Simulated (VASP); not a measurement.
The system is CrN.

```
Cr N
1.0
     2.60648    0.00000    0.00000
     0.00000    2.60648    0.00000
     0.00000    0.00000    2.60648
Cr N
1 1
Cartesian
  0.0000 0.0000 0.0000
  1.3032 1.3032 1.3032
```

Base run:

```yaml
Program: VASP 6.6.1
Functional: PBE
Potentials_or_basis: VASP PAW PBE potentials, release 64 (Cr_pv, N)
Cutoff: 600 eV
k_mesh: 9 × 9 × 9
Occupations: fermi-dirac, width 0.05 eV
Spin: collinear spin, ferromagnetic start
Starting_moments: "[3.8, 0.0] μB"
Fixed_moment: 3.8 μB
```

Its results: pressure 25.3 GPa; site moments Cr +3.40; N +0.16 μB.

**Question.** The run is repeated on the same cell with these changes: fixed moment from 3.8 μB to 6 μB; moments at the start from [3.8, 0.0] to [6.0, 0.0]. What comes out?

**Answer.** Pressure 91.3 GPa; site moments Cr +4.22; N +1.13 μB.

Caveats: the cell stands under pressure; the total moment is fixed, so each spin has its own Fermi level and the state may be an excited one; a cell with one magnetic atom can't hold antiferromagnetic order, which such compounds often take.

Of two timed runs behind this (PBE single point; inputs of 2 atoms), the shorter took 11 s of wall time and the longer 21 s, on one MPI rank of Intel Xeon (Emerald Rapids) or Intel Xeon 8481C. Launch command: `mpirun -np 1 vasp_std > vasp.out`. The hosts were shared, so the times are rough.
